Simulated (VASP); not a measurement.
# YbH3 (Pm-3m) in VASP: relaxation of cell and atoms with PBEsol

Aim: the relaxation of cell and atoms of YbH3 with PBEsol.

Everything below comes from runs of VASP 6.6.1. Logs are shortened: lines on timing, memory, paths and dates and some standing lists are left out, and cuts for length are marked.

### Step 1. The cell of the first run

Symmetry: Pm-3m, No. 221, cubic system. Conventional cell: a = 3.580 Å, b = 3.580 Å, c = 3.580 Å, α = 90.00°, β = 90.00°, γ = 90.00°. Within 2.4 Å of Yb (site symmetry m-3m) lie 6 H at 1.79 Å. Within 2.4 Å of H (site symmetry 4/mmm) lie 2 Yb at 1.79 Å.

### Step 2. Relaxation of cell and atoms, PBEsol, target pressure 10 GPa, at which the enthalpy is minimised

File INCAR:

```
ALGO = Normal ; EDIFF = 1E-7
EDIFFG = -0.02 ; ENCUT = 600
GGA = PS ; GGA_COMPAT = False
IBRION = 2 ; ISIF = 3
ISMEAR = -1 ; LASPH = True
LCHARG = False ; LMAXMIX = 6
LREAL = False ; LWAVE = False
NELM = 200 ; NELMIN = 4
NSW = 80 ; PREC = Accurate
PSTRESS = 100.0 ; SIGMA = 0.05
```

File KPOINTS:

```
k-points
0
Gamma
  6 6 6
```

File POSCAR:

```
YbH3
1.0
    3.5800000000      0.0000000000      0.0000000000
    0.0000000000      3.5800000000      0.0000000000
    0.0000000000      0.0000000000      3.5800000000
Yb H
1 3
Direct
    0.0000000000      0.0000000000      0.0000000000
    0.5000000000      0.0000000000      0.0000000000
    0.0000000000      0.0000000000      0.5000000000
    0.0000000000      0.5000000000      0.0000000000
```

Potentials or basis: VASP PAW PBE potentials, release 64 (Yb, H).

The run is started by

```sh
$ cat potpaw_PBE.64/Yb/POTCAR potpaw_PBE.64/H/POTCAR > POTCAR
$ mpirun -np 1 vasp_std > vasp.out
```

OUTCAR:

```text
EDIFF = 1E-7
   EDIFFG = -0.02
   ENCUT = 600
   GGA = PS
   IBRION = 2
   ISIF = 3
   ISMEAR = -1
   LASPH = True
   LREAL = False
   NELM = 200
   NELMIN = 4
   NSW = 80
   PREC = Accurate
   PSTRESS = 100.0

 ion  position               nearest neighbor table
   1  0.000  0.000  0.000-   2 1.79   3 1.79   4 1.79   3 1.79   4 1.79   2 1.79
   2  0.500  0.000  0.000-   1 1.79   1 1.79
   3  0.000  0.000  0.500-   1 1.79   1 1.79
   4  0.000  0.500  0.000-   1 1.79   1 1.79

  LATTYP: Found a simple cubic cell.
 ALAT       =     3.5800000000

  Lattice vectors:

 A1 = (   3.5800000000,   0.0000000000,   0.0000000000)
 A2 = (   0.0000000000,   3.5800000000,   0.0000000000)
 A3 = (   0.0000000000,   0.0000000000,   3.5800000000)

Analysis of symmetry for initial positions (statically):
=====================================================================
 Subroutine PRICEL returns:
 Original cell was already a primitive cell.

 Routine SETGRP: Setting up the symmetry group for a
 simple cubic supercell.

 Subroutine GETGRP returns: Found 48 space group operations
 (whereof 48 operations were pure point group operations)
 out of a pool of 48 trial point group operations.

The static configuration has the point symmetry O_h .

Analysis of symmetry for dynamics (positions and initial velocities):
=====================================================================
 Subroutine PRICEL returns:
 Original cell was already a primitive cell.

 Routine SETGRP: Setting up the symmetry group for a
 simple cubic supercell.

 Subroutine GETGRP returns: Found 48 space group operations
 (whereof 48 operations were pure point group operations)
 out of a pool of 48 trial point group operations.

The dynamic configuration has the point symmetry O_h .

 Subroutine INISYM returns: Found 48 space group operations
 (whereof 48 operations are pure point group operations),
 and found     1 'primitive' translations

----------------------------------------------------------------------------------------

                                     Primitive cell

  volume of cell :      45.8827

  direct lattice vectors                    reciprocal lattice vectors
     3.580000000  0.000000000  0.000000000     0.279329609  0.000000000  0.000000000
     0.000000000  3.580000000  0.000000000     0.000000000  0.279329609  0.000000000
     0.000000000  0.000000000  3.580000000     0.000000000  0.000000000  0.279329609

  length of vectors
     3.580000000  3.580000000  3.580000000     0.279329609  0.279329609  0.279329609

  position of ions in fractional coordinates (direct lattice)
     0.000000000  0.000000000  0.000000000
     0.500000000  0.000000000  0.000000000
     0.000000000  0.000000000  0.500000000
     0.000000000  0.500000000  0.000000000

  ion indices of the primitive-cell ions
   primitive index   ion index
                 1           1
                 2           2
                 3           3
                 4           4

----------------------------------------------------------------------------------------

 KPOINTS: k-points

Automatic generation of k-mesh.
 Grid dimensions read from file:
 generate k-points for:    6    6    6

 Generating k-lattice:

  Cartesian coordinates                     Fractional coordinates (reciprocal lattice)
     0.046554935  0.000000000  0.000000000     0.166666667  0.000000000  0.000000000
     0.000000000  0.046554935  0.000000000     0.000000000  0.166666667  0.000000000
     0.000000000  0.000000000  0.046554935     0.000000000  0.000000000  0.166666667

  Length of vectors
     0.046554935  0.046554935  0.046554935

  Shift w.r.t. Gamma in fractional coordinates (k-lattice)
     0.000000000  0.000000000  0.000000000

 Subroutine IBZKPT returns following result:
 ===========================================

 Found     20 irreducible k-points:

 Following reciprocal coordinates:
            Coordinates               Weight
  0.000000  0.000000  0.000000      1.000000
  0.166667  0.000000  0.000000      6.000000
  0.333333  0.000000  0.000000      6.000000
  0.500000  0.000000  0.000000      3.000000
  0.166667  0.166667  0.000000     12.000000
  0.333333  0.166667  0.000000     24.000000
[... 12 lines left out ...]
  0.500000  0.500000  0.333333      6.000000
  0.500000  0.500000  0.500000      1.000000
   k-points           NKPTS =     20   k-points in BZ     NKDIM =     20   number of bands    NBANDS=     17
   number of dos      NEDOS =    301   number of ions     NIONS =      4
   total plane-waves  NPLWV =  27000
   dimension x,y,z NGX =    30 NGY =   30 NGZ =   30
   dimension x,y,z NGXF=    60 NGYF=   60 NGZF=   60
   ions per type =               1   3
   NGX,Y,Z   is equivalent  to a cutoff of  13.93, 13.93, 13.93 a.u.
   NGXF,Y,Z  is equivalent  to a cutoff of  27.86, 27.86, 27.86 a.u.
 SYSTEM =  unknown system
   PREC   = accura    normal or accurate (medium, high low for compatibility)
   ISTART =      0    job   : 0-new  1-cont  2-samecut
   ICHARG =      2    charge: 1-file 2-atom 10-const
   ISPIN  =      1    spin polarized calculation?
   LNONCOLLINEAR =      F non collinear calculations
   LSORBIT =      F    spin-orbit coupling
   LASPH  =      T    aspherical Exc in radial PAW
   ENCUT  =  600.0 eV  44.10 Ry    6.64 a.u.   7.15  7.15  7.15*2*pi/ulx,y,z
   NELM   =    200;   NELMIN=  4; NELMDL= -5     # of ELM steps
   EDIFF  = 0.1E-06   stopping-criterion for ELM
   LREAL  =      F    real-space projection
   EDIFFG = -.2E-01   stopping-criterion for IOM
   NSW    =     80    number of steps for IOM
   IBRION =      2    ionic relax: 0-MD 1-quasi-New 2-CG
   NFREE  =      1    steps in history (QN), initial steepest desc. (CG)
   ISIF   =      3    stress and relaxation
   ISYM   =      2    0-nonsym 1-usesym 2-fastsym
   POTIM  = 0.5000    time-step for ionic-motion
   TEBEG  =    0.0;   TEEND  =   0.0 temperature during run
   PSTRESS=  100.0 pullay stress
   NELECT =      27.0000    total number of electrons
   NUPDOWN=      -1.0000    fix difference up-down
   EMIN   =  10.00;   EMAX   =-10.00  energy-range for DOS
   EFERMI =   0.00;   METHOD = LEGACY
   ISMEAR =    -1;   SIGMA  =   0.05  broadening in eV -4-tet -1-fermi 0-gaus
   EFERMI_NEDOS =   21; number of points for ismear=-14 and -15
   IALGO  =     38    algorithm
   IMIX   =      4    mixing-type and parameters
     AMIX     =   0.40;   BMIX     =  1.00
     AMIX_MAG =   1.60;   BMIX_MAG =  1.00
  volume/ion in A,a.u.               =      11.47        77.41
  Fermi-wavevector in a.u.,A,eV,Ry     =   1.371870  2.592459 25.606548  1.882028
  Thomas-Fermi vector in A             =   2.497528
   LORBIT       =      0    0 simple, 1 ext, 2 COOP (PROOUT), +10 PAW based schemes
   GGA     = PS    functional components
   LHFCALC =     F    Hartree Fock is set to
   AEXX    =    0.0000 exact exchange contribution
   IVDW    =     0    specifies the selected vdW correction
   LEPSILON=     F    determine dielectric tensor
   LRPA    =     F    only Hartree local field effects (RPA)
 conjugate gradient relaxation of ions
 non-spin polarized calculation
  energy-cutoff  :      600.00
  volume of cell :       45.88
 maximum number of plane-waves:      1568
 NGX is ok and might be reduce to    30

--------------------------------------- Ionic step        1  -------------------------------------------

 number of electron      27.0000005 magnetization

 Free energy of the ion-electron system (eV)
  ---------------------------------------------------
  ext. energy  EPLUGINS =         0.00000000
  ---------------------------------------------------
  free energy    TOTEN  =       -11.69750485 eV

  energy without entropy =      -11.66242874  energy(sigma->0) =      -11.67996680

------------------------ aborting loop because EDIFF is reached ----------------------------------------

  FORCE on cell =-STRESS in cart. coord.  units (eV):
  Direction    XX          YY          ZZ          XY          YZ          ZX
  --------------------------------------------------------------------------------------
  -------------------------------------------------------------------------------------
  Total        7.9474970      7.9474970      7.9474970      0.0000000     -0.0000000      0.0000000
  in kB      277.5184591    277.5184591    277.5184591      0.0000000     -0.0000000      0.0000000
  external PRESSURE =     177.5184591 kB  Pullay stress =     100.0000000 kB

 VOLUME and BASIS-vectors are now :
 -----------------------------------------------------------------------------
  energy-cutoff  :      600.00
  volume of cell :       45.88
      direct lattice vectors                 reciprocal lattice vectors
     3.580000000  0.000000000  0.000000000     0.279329609  0.000000000  0.000000000
     0.000000000  3.580000000  0.000000000     0.000000000  0.279329609  0.000000000
     0.000000000  0.000000000  3.580000000     0.000000000  0.000000000  0.279329609
[... 90 lines left out ...]
  FREE ENERGIE OF THE ION-ELECTRON SYSTEM (eV)
  ---------------------------------------------------
  free  energy   TOTEN  =       -12.9147483806 eV

  energy  without entropy=      -12.8710610884  energy(sigma->0) =      -12.89290473

  enthalpy is  TOTEN    =        -9.3609073895 eV   P V=        3.5538409911

--------------------------------------- Ionic step        4  -------------------------------------------

 number of electron      27.0000001 magnetization

 Free energy of the ion-electron system (eV)
  ---------------------------------------------------
  ext. energy  EPLUGINS =         0.00000000
  ---------------------------------------------------
  free energy    TOTEN  =       -12.89991488 eV

  energy without entropy =      -12.85645205  energy(sigma->0) =      -12.87818347

 E-fermi :  -1.6401     XC(G=0):  -8.2517

 val. band max:       -1.6459286628   @ k =   0.5000   0.5000   0.3333
 cond. band min:      -1.6313330860   @ k =   0.3333   0.3333   0.3333
 fundamental gap:      0.0145955768
 Fermi energy:        -1.6401248929

 k-point     1 :       0.0000    0.0000    0.0000
  band No.  band energies     occupation
      1     -52.3663      2.00000
      2     -24.4665      2.00000
      3     -24.4665      2.00000
      4     -24.4665      2.00000
      5      -6.8944      2.00000
      6      -4.3273      2.00000
[... 9 lines left out ...]
     16       5.3277      0.00000
     17       5.3277      0.00000
[... 400 lines left out ...]
 POSITION                                       TOTAL-FORCE (eV/Angst)
 -----------------------------------------------------------------------------------
      0.00000      0.00000      0.00000         0.000000     -0.000000      0.000000
      1.92085     -0.00000      0.00000        -0.000000      0.000000      0.000000
      0.00000     -0.00000      1.92085        -0.000000      0.000000      0.000000
      0.00000      1.92085     -0.00000        -0.000000      0.000000      0.000000
 -----------------------------------------------------------------------------------
    total drift:                                0.000000      0.000000     -0.000000

  FREE ENERGIE OF THE ION-ELECTRON SYSTEM (eV)
  ---------------------------------------------------
  free  energy   TOTEN  =       -12.8999148832 eV

  energy  without entropy=      -12.8564520473  energy(sigma->0) =      -12.87818347

  enthalpy is  TOTEN    =        -9.3611108702 eV   P V=        3.5388040130

 reached required accuracy - stopping structural energy minimisation
```

Run time: 4.2 min. Hardware: 1 thread of Intel Xeon 8481C, shared host; peak memory 0.2 GiB.

Results:

```yaml
Free_energy: -12.8999 eV
Relaxed_volume: 14.17 Å³/atom
Relaxed_cell: a = 3.842 Å, b = 3.842 Å, c = 3.842 Å, α = 90.00°, β = 90.00°, γ = 90.00°
Space_group_after_relaxing_to_0.1_Å: Pm-3m (No. 221)
Energy_change_on_relaxing_the_run_minimises_the_enthalpy: -300.6 meV/atom
Ionic_steps: 4
Pressure_after_relaxing: 10.0 GPa
Band_gap_on_the_k_mesh: zero (an odd number of electrons rules out a gap without spin polarisation)
```

The path:
| step | energy change (eV) | largest force (eV/Å) | pressure (GPa) | volume (Å³) |
| --- | --- | --- | --- | --- |
| 1 | 0.0000 | 0.0000 | 27.75 | 45.88 |
| 2 | -1.0747 | 0.0000 | 12.20 | 54.85 |
| 3 | -1.2172 | 0.0000 | 9.73 | 56.94 |
| 4 | -1.2024 | 0.0000 | 10.02 | 56.70 |

Final structure:
```
Yb H
1.0
     3.84169    0.00000    0.00000
     0.00000    3.84169    0.00000
     0.00000    0.00000    3.84169
Yb H
1 3
Direct
  0.00000 0.00000 0.00000
  0.50000 0.00000 0.00000
  0.00000 0.00000 0.50000
  0.00000 0.50000 0.00000
```

Caveat: the cell is relaxed towards a set pressure, so the run minimises the enthalpy, not the energy; the volume moved by over 15 % at a fixed basis, so the end points are rough; the PAW data sets were made with another functional, which shifts forces and pressure a little; spin-orbit coupling is left out, which moves the levels of the heavy elements; an odd number of electrons without spin polarisation forces a metal; a magnetic or distorted state may lie lower.
